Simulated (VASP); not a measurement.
# VN2 (I4/mcm) in VASP: a series of runs

VN2 is run at these levels: LDA, PBE; tasks: single point.

Program: VASP 6.6.1. These are calculated values, not measurements. Logs are shortened: lines on timing, memory, paths and dates and some standing lists are left out, and cuts for length are marked.

**1. The cell of the first run**

The structure is tetragonal, space group I4/mcm (No. 140). The conventional cell has a = 4.301 Å, b = 4.301 Å, c = 4.983 Å, α = 90.00°, β = 90.00°, γ = 90.00°. Within 2.8 Å of V (site symmetry 422) lie 8 N at 2.13 Å and 2 V at 2.49 Å. N (site symmetry m2m) has 1 N at 1.40 Å within 1.9 Å.

**2. Single point, LDA**

INCAR reads:

```
ALGO = Normal
EDIFF = 1E-6
ENCUT = 520
GGA = CA
ISIF = 2
ISMEAR = 0
LASPH = True
LCHARG = False
LREAL = False
LWAVE = False
NBANDS = 32
NELM = 60
PREC = Accurate
SIGMA = 0.1
```

KPOINTS reads:

```
k-points
0
Gamma
  12 12 12
```

POSCAR reads:

```
VN2
1.0
   -2.1507500000      2.1507500000      2.4913500000
    2.1507500000     -2.1507500000      2.4913500000
    2.1507500000      2.1507500000     -2.4913500000
V N
2 4
Direct
    0.2500000000      0.2500000000      0.0000000000
    0.7500000000      0.7500000000      0.0000000000
    0.1151000000      0.6151000000      0.7302000000
    0.6151000000      0.8849000000      0.5000000000
    0.8849000000      0.3849000000      0.2698000000
    0.3849000000      0.1151000000      0.5000000000
```

Potentials or basis: VASP PAW LDA potentials, release 64 (V_sv, N).

On the command line:

```sh
> cat potpaw_LDA.64/V_sv/POTCAR potpaw_LDA.64/N/POTCAR > POTCAR
> mpirun -np 1 vasp_std > vasp.out
```

OUTCAR:

```text
EDIFF = 1E-6
   ENCUT = 520
   GGA = CA
   ISIF = 2
   ISMEAR = 0
   LASPH = True
   LREAL = False
   NELM = 60
   PREC = Accurate

 ion  position               nearest neighbor table
   1  0.250  0.250  0.000-   5 2.13   3 2.13   4 2.13   6 2.13   6 2.13   3 2.13   4 2.13   5 2.13
                             2 2.49   2 2.49
   2  0.750  0.750  0.000-   5 2.13   3 2.13   4 2.13   6 2.13   4 2.13   6 2.13   3 2.13   5 2.13
                             1 2.49   1 2.49
   3  0.115  0.615  0.730-   5 1.40   1 2.13   1 2.13   2 2.13   2 2.13
   4  0.615  0.885  0.500-   6 1.40   2 2.13   1 2.13   2 2.13   1 2.13
   5  0.885  0.385  0.270-   3 1.40   2 2.13   1 2.13   2 2.13   1 2.13
   6  0.385  0.115  0.500-   4 1.40   1 2.13   2 2.13   1 2.13   2 2.13

  LATTYP: Found a body centered tetragonal cell.
 ALAT       =     4.3015000000
 C/A-ratio  =     1.1583633616

  Lattice vectors:

 A1 = (  -2.1507500000,   2.1507500000,   2.4913500000)
 A2 = (   2.1507500000,  -2.1507500000,   2.4913500000)
 A3 = (   2.1507500000,   2.1507500000,  -2.4913500000)

Analysis of symmetry for initial positions (statically):
=====================================================================
 Subroutine PRICEL returns:
 Original cell was already a primitive cell.

 Routine SETGRP: Setting up the symmetry group for a
 body centered tetragonal supercell.

 Subroutine GETGRP returns: Found 16 space group operations
 (whereof  8 operations were pure point group operations)
 out of a pool of 16 trial point group operations.

The static configuration has the point symmetry C_4h.
 The point group associated with its full space group is D_4h.

Analysis of symmetry for dynamics (positions and initial velocities):
=====================================================================
 Subroutine PRICEL returns:
 Original cell was already a primitive cell.

 Routine SETGRP: Setting up the symmetry group for a
 body centered tetragonal supercell.

 Subroutine GETGRP returns: Found 16 space group operations
 (whereof  8 operations were pure point group operations)
 out of a pool of 16 trial point group operations.

The dynamic configuration has the point symmetry C_4h.
 The point group associated with its full space group is D_4h.

 Subroutine INISYM returns: Found 16 space group operations
 (whereof  8 operations are pure point group operations),
 and found     1 'primitive' translations

----------------------------------------------------------------------------------------

                                     Primitive cell

  volume of cell :      46.0972

  direct lattice vectors                    reciprocal lattice vectors
    -2.150750000  2.150750000  2.491350000     0.000000000  0.232477043  0.200694403
     2.150750000 -2.150750000  2.491350000     0.232477043  0.000000000  0.200694403
     2.150750000  2.150750000 -2.491350000     0.232477043  0.232477043  0.000000000

  length of vectors
     3.931701406  3.931701406  3.931701406     0.307121830  0.307121830  0.328772187

  position of ions in fractional coordinates (direct lattice)
     0.250000000  0.250000000  0.000000000
     0.750000000  0.750000000  0.000000000
     0.115100000  0.615100000  0.730200000
     0.615100000  0.884900000  0.500000000
     0.884900000  0.384900000  0.269800000
     0.384900000  0.115100000  0.500000000

  ion indices of the primitive-cell ions
   primitive index   ion index
                 1           1
                 2           2
                 3           3
                 4           4
                 5           5
                 6           6

----------------------------------------------------------------------------------------

 KPOINTS: k-points

Automatic generation of k-mesh.
 Grid dimensions read from file:
 generate k-points for:   12   12   12

 Generating k-lattice:

  Cartesian coordinates                     Fractional coordinates (reciprocal lattice)
     0.000000000  0.019373087  0.016724534     0.083333333  0.000000000  0.000000000
     0.019373087  0.000000000  0.016724534     0.000000000  0.083333333  0.000000000
     0.019373087  0.019373087  0.000000000     0.000000000  0.000000000  0.083333333

  Length of vectors
     0.025593486  0.025593486  0.027397682

  Shift w.r.t. Gamma in fractional coordinates (k-lattice)
     0.000000000  0.000000000  0.000000000

 Subroutine IBZKPT returns following result:
 ===========================================

 Found    163 irreducible k-points:

 Following reciprocal coordinates:
            Coordinates               Weight
  0.000000  0.000000  0.000000      1.000000
  0.083333 -0.000000  0.000000      8.000000
  0.166667 -0.000000  0.000000      8.000000
  0.250000  0.000000  0.000000      8.000000
  0.333333 -0.000000  0.000000      8.000000
  0.416667  0.000000 -0.000000      8.000000
[... 16 lines left out ...]
  0.500000  0.166667  0.000000     16.000000
 -0.416667  0.166667  0.000000     16.000000
 [... further k-points ...]
   k-points           NKPTS =    163   k-points in BZ     NKDIM =    163   number of bands    NBANDS=     32
   number of dos      NEDOS =    301   number of ions     NIONS =      6
   total plane-waves  NPLWV =  27000
   dimension x,y,z NGX =    30 NGY =   30 NGZ =   30
   dimension x,y,z NGXF=    60 NGYF=   60 NGZF=   60
   ions per type =               2   4
   NGX,Y,Z   is equivalent  to a cutoff of  12.69, 12.69, 12.69 a.u.
   NGXF,Y,Z  is equivalent  to a cutoff of  25.37, 25.37, 25.37 a.u.
 SYSTEM =  unknown system
   PREC   = accura    normal or accurate (medium, high low for compatibility)
   ISTART =      0    job   : 0-new  1-cont  2-samecut
   ICHARG =      2    charge: 1-file 2-atom 10-const
   ISPIN  =      1    spin polarized calculation?
   LNONCOLLINEAR =      F non collinear calculations
   LSORBIT =      F    spin-orbit coupling
   LASPH  =      T    aspherical Exc in radial PAW
   ENCUT  =  520.0 eV  38.22 Ry    6.18 a.u.   7.31  7.31  7.31*2*pi/ulx,y,z
   NELM   =     60;   NELMIN=  2; NELMDL= -5     # of ELM steps
   EDIFF  = 0.1E-05   stopping-criterion for ELM
   LREAL  =      F    real-space projection
   EDIFFG = 0.1E-04   stopping-criterion for IOM
   NSW    =      0    number of steps for IOM
   IBRION =     -1    ionic relax: 0-MD 1-quasi-New 2-CG
   NFREE  =      0    steps in history (QN), initial steepest desc. (CG)
   ISIF   =      2    stress and relaxation
   ISYM   =      2    0-nonsym 1-usesym 2-fastsym
   POTIM  = 0.5000    time-step for ionic-motion
   TEBEG  =    0.0;   TEEND  =   0.0 temperature during run
   PSTRESS=    0.0 pullay stress
   NELECT =      46.0000    total number of electrons
   NUPDOWN=      -1.0000    fix difference up-down
   EMIN   =  10.00;   EMAX   =-10.00  energy-range for DOS
   EFERMI =   0.00;   METHOD = LEGACY
   ISMEAR =     0;   SIGMA  =   0.10  broadening in eV -4-tet -1-fermi 0-gaus
   EFERMI_NEDOS =   21; number of points for ismear=-14 and -15
   IALGO  =     38    algorithm
   IMIX   =      4    mixing-type and parameters
     AMIX     =   0.40;   BMIX     =  1.00
     AMIX_MAG =   1.60;   BMIX_MAG =  1.00
  volume/ion in A,a.u.               =       7.68        51.85
  Fermi-wavevector in a.u.,A,eV,Ry     =   1.635947  3.091492 36.413581  2.676323
  Thomas-Fermi vector in A             =   2.727335
   LORBIT       =      0    0 simple, 1 ext, 2 COOP (PROOUT), +10 PAW based schemes
   GGA     = CA    functional components
   LHFCALC =     F    Hartree Fock is set to
   AEXX    =    0.0000 exact exchange contribution
   IVDW    =     0    specifies the selected vdW correction
   LEPSILON=     F    determine dielectric tensor
   LRPA    =     F    only Hartree local field effects (RPA)
 non-spin polarized calculation
 Gauss-broadening in eV      SIGMA  =   0.10
  energy-cutoff  :      520.00
  volume of cell :       46.10
 maximum number of plane-waves:      1268
 NGX is ok and might be reduce to    30
   NGX = 15   NGY = 15   NGZ = 15

 number of electron      46.0000003 magnetization

 Free energy of the ion-electron system (eV)
  ---------------------------------------------------
  ext. energy  EPLUGINS =         0.00000000
  ---------------------------------------------------
  free energy    TOTEN  =       -59.86799635 eV

  energy without entropy =      -59.85453483  energy(sigma->0) =      -59.86126559

 E-fermi :  11.2419     XC(G=0): -14.0419

 val. band max:       11.2382205739   @ k =   0.2500   0.2500   0.1667
 cond. band min:      11.2435457616   @ k =   0.5000   0.5000   0.0000
 fundamental gap:      0.0053251877
 Fermi energy:        11.2419156733

 k-point     1 :       0.0000    0.0000    0.0000
  band No.  band energies     occupation
      1     -53.5896      2.00000
      2     -53.4190      2.00000
      3     -28.1205      2.00000
      4     -27.8661      2.00000
      5     -27.8661      2.00000
      6     -27.8549      2.00000
[... 24 lines left out ...]
     31      13.5038      0.00000
     32      15.6953      0.00000

 k-point     2 :       0.0833   -0.0000    0.0000
  band No.  band energies     occupation
      1     -53.5867      2.00000
      2     -53.4218      2.00000
      3     -28.1068      2.00000
      4     -27.8667      2.00000
      5     -27.8665      2.00000
      6     -27.8562      2.00000
[... 24 lines left out ...]
     31      13.6197      0.00000
     32      15.5873      0.00000
[... 733 lines left out ...]
     31      14.0843      0.00000
     32      14.9308      0.00000

 k-point    24 :      -0.4167    0.1667    0.0000
  band No.  band energies     occupation
      1     -53.5567      2.00000
      2     -53.4505      2.00000
      3     -28.0183      2.00000
      4     -27.9557      2.00000
      5     -27.8810      2.00000
      6     -27.8530      2.00000
[... 24 lines left out ...]
     31      14.2334      0.00000
     32      14.9124      0.00000

 [... further k-points ...]

------------------------ aborting loop because EDIFF is reached ----------------------------------------

  FORCE on cell =-STRESS in cart. coord.  units (eV):
  Direction    XX          YY          ZZ          XY          YZ          ZX
  --------------------------------------------------------------------------------------
  -------------------------------------------------------------------------------------
  Total       -5.3197703     -5.3197703     -5.3739019      0.0000000      0.0000000      0.0000000
  in kB     -184.8965751   -184.8965751   -186.7780002      0.0000000      0.0000000      0.0000000
  external PRESSURE =    -185.5237168 kB  Pullay stress =       0.0000000 kB

 VOLUME and BASIS-vectors are now :
 -----------------------------------------------------------------------------
  energy-cutoff  :      520.00
  volume of cell :       46.10
      direct lattice vectors                 reciprocal lattice vectors
    -2.150750000  2.150750000  2.491350000     0.000000000  0.232477043  0.200694403
     2.150750000 -2.150750000  2.491350000     0.232477043  0.000000000  0.200694403
     2.150750000  2.150750000 -2.491350000     0.232477043  0.232477043  0.000000000

 POSITION                                       TOTAL-FORCE (eV/Angst)
 -----------------------------------------------------------------------------------
      0.00000      0.00000      1.24568         0.000000     -0.000000     -0.000000
      0.00000      0.00000      3.73703         0.000000     -0.000000     -0.000000
      2.64585      0.49510      0.00000        -0.383728     -0.383728     -0.000000
      1.65565      0.49510      2.49135         0.383728     -0.383728     -0.000000
     -0.49510      1.65565      2.49135         0.383728      0.383728      0.000000
      0.49510      1.65565      0.00000        -0.383728      0.383728     -0.000000
 -----------------------------------------------------------------------------------
    total drift:                                0.000000      0.000000     -0.000000

  FREE ENERGIE OF THE ION-ELECTRON SYSTEM (eV)
  ---------------------------------------------------
  free  energy   TOTEN  =       -59.8679963455 eV

  energy  without entropy=      -59.8545348322  energy(sigma->0) =      -59.86126559
```

Run time: 2 min. Hardware: 1 thread of Intel Xeon 6975P-C (Granite Rapids), shared host; peak memory 0.28 GiB.

Results:

* Free energy: -59.8680 eV
* Pressure: -18.6 GPa
* Largest force: 0.543 eV/Å
* Band gap on the k mesh: zero (bands 23 and 24 overlap by 0.36 eV)

Forces on the atoms (eV/Å):
```
V    0.000  0.000  0.000
V    0.000  0.000  0.000
N   -0.384 -0.384  0.000
N    0.384 -0.384  0.000
N    0.384  0.384  0.000
N   -0.384  0.384  0.000
```

Caveat: the cell stands under tension; the run has no spin polarisation.

**3. Single point, PBE, collinear spin, ferromagnetic start**

This run uses another cell than the first one, of 9.99 Å³/atom.

INCAR reads:

```
ALGO     = Fast           # electronic algorithm
EDIFF    = 1E-6           # SCF threshold, eV
ENCUT    = 520            # plane-wave cutoff, eV
GGA      = PE             # functional
ISIF     = 2              # what is computed and relaxed
ISMEAR   = 0              # smearing method
ISPIN    = 2              # spin polarisation
LASPH    = True           # aspherical terms in the spheres
LCHARG   = True           # write CHGCAR
LELF     = True           # ELF
LMAXMIX  = 4              # l up to which the mixer works
LORBIT   = 11             # projections on sites
LREAL    = False          # projectors in reciprocal space
LVHAR    = True         
LWAVE    = False          # write WAVECAR
MAGMOM   = 3.5 3.5 0 0 0 0 # initial moments
NBANDS   = 36             # bands
NELM     = 150            # most SCF steps
PREC     = Accurate       # precision mode
SIGMA    = 0.1            # smearing width, eV
```

KPOINTS is that of step 2.

POSCAR: that of step 2 with these lines changed.

```diff
@@ -2,5 +2,5 @@
 1.0
-   -2.1507500000      2.1507500000      2.4913500000
-    2.1507500000     -2.1507500000      2.4913500000
-    2.1507500000      2.1507500000     -2.4913500000
+   -2.3473132432      2.3473132432      2.7190416592
+    2.3473132432     -2.3473132432      2.7190416592
+    2.3473132432      2.3473132432     -2.7190416592
 V N
```

Potentials or basis: VASP PAW PBE potentials, release 64 (V_sv, N).

On the command line:

```sh
> cat potpaw_PBE.64/V_sv/POTCAR potpaw_PBE.64/N/POTCAR > POTCAR
> mpirun -np 1 vasp_std > vasp.out
```

Wall time 18 min (1 thread of Oxide Virtual Turin-like, shared host); peak memory 0.52 GiB.

Results (log left out):

- Free energy: -50.7039 eV
- Pressure: -48.2 GPa
- Largest force: 1.606 eV/Å
- Net moment: 0.57 μB per cell
- Site moments: V +0.33; N -0.03 μB
- Valence electrons inside the program's atomic spheres: V 11.19; N 3.55

Forces on the atoms (eV/Å):
```
V    0.000  0.000  0.000
V    0.000  0.000  0.000
N   -1.136 -1.136  0.000
N    1.136 -1.136  0.000
N    1.136  1.136  0.000
N   -1.136  1.136  0.000
```

Stress tensor (GPa, compression positive):
```
-51.39   0.00   0.00
  0.00 -51.39   0.00
  0.00   0.00 -41.92
```

Levels at points of the mesh, in eV from the Fermi level:
Spin up:
```tsv
k point	band 20	band 21	band 22	band 23	band 24	band 25	band 26	band 27
(0.00, 0.00, 0.00)	-2.02	-1.81	-1.75	-1.75	0.33	0.68	0.68	0.69
(0.50, 0.00, 0.00)	-2.42	-2.15	-2.15	0.04	0.04	0.37	0.37	0.69
(0.50, 0.50, 0.00)	-3.22	-1.83	-1.80	-0.88	-0.26	0.55	0.61	1.13
(0.50, 0.50, 0.50)	-1.39	-1.39	-0.24	-0.19	-0.15	0.01	0.10	1.30
```
Spin down:
```tsv
k point	band 21	band 22	band 23	band 24	band 25	band 26
(0.00, 0.00, 0.00)	-1.77	-1.70	-1.69	0.86	0.90	0.90
(0.50, 0.00, 0.00)	-2.03	-2.03	0.32	0.32	0.72	0.72
(0.50, 0.50, 0.00)	-1.74	-1.48	-0.92	0.20	0.78	1.08
(0.50, 0.50, 0.50)	-1.34	0.08	0.10	0.11	0.27	0.39
```

Caveat: the cell stands under tension; forces of over 1 eV/Å act on the atoms, so gaps and moduli don't describe the material at rest. With open d or f shells a metallic result of PBE can be an artefact of self-interaction; +U or a hybrid may open a gap.
